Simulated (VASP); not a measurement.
Set up this calculation in VASP 6.6.1, as the native input.

| Item | Value |
| --- | --- |
| Task | single point |
| Functional | r2SCAN |
| Potentials or basis | VASP PAW PBE potentials, release 64 (Li_sv) |
| Cutoff | 520 eV |
| k mesh | 13 × 13 × 13 |
| Occupations | fermi-dirac, width 0.1 eV |
| Spin | no spin polarisation |
| Dipole correction | no |
| Further INCAR settings | ALGO = Normal; EDIFF = 1e-07; NBANDS = 8 |

The system is Li.

```xyz
1
Lattice="2.6497 0.0000 0.0000 0.0000 2.6497 0.0000 0.0000 0.0000 2.6497" Properties=species:S:1:pos:R:3 pbc="T T T"
Li    0.0000    0.0000    0.0000
```

This isn't the form of Li at room conditions, which is bcc.

The input as run:

POSCAR

```
Li
1.0
    2.6496623112      0.0000000000      0.0000000000
    0.0000000000      2.6496623112      0.0000000000
    0.0000000000      0.0000000000      2.6496623112
Li
1
Direct
    0.0000000000      0.0000000000      0.0000000000
```

INCAR.step1

```
SYSTEM = Li
PREC = Accurate
ENCUT = 520
ISMEAR = -1
SIGMA = 0.1
LREAL = .False.
LASPH = .True.
NELM = 60
NBANDS = 8
GGA = PE
ALGO = Normal
EDIFF = 1E-4
LWAVE = .True.
LCHARG = .False.
```

INCAR.step2

```
SYSTEM = Li
PREC = Accurate
ENCUT = 520
EDIFF = 1E-7
ISMEAR = -1
SIGMA = 0.1
LREAL = .False.
LASPH = .True.
NELM = 60
ALGO = Normal
ISIF = 2
LWAVE = .False.
LCHARG = .False.
METAGGA = R2SCAN
LMIXTAU = .True.
NBANDS = 8
ISTART = 1
```

KPOINTS

```
Automatic mesh
0
Gamma
  13 13 13
  0 0 0
```

Potentials or basis: VASP PAW PBE potentials, release 64 (Li_sv).

Launch:

```console
$ cat potpaw_PBE.64/Li_sv/POTCAR > POTCAR
$ cp INCAR.step1 INCAR
$ mpirun -np 1 vasp_std > vasp.out
$ cp INCAR.step2 INCAR
$ mpirun -np 1 vasp_std > vasp.out
```

Results of the run:

```json
{"Band gap on the k mesh": "zero (an odd number of electrons rules out a gap without spin polarisation)"}
```

It took 20 s on 1 thread of Intel Xeon 8481C, with other jobs on the host, peak memory 0.13 GiB.
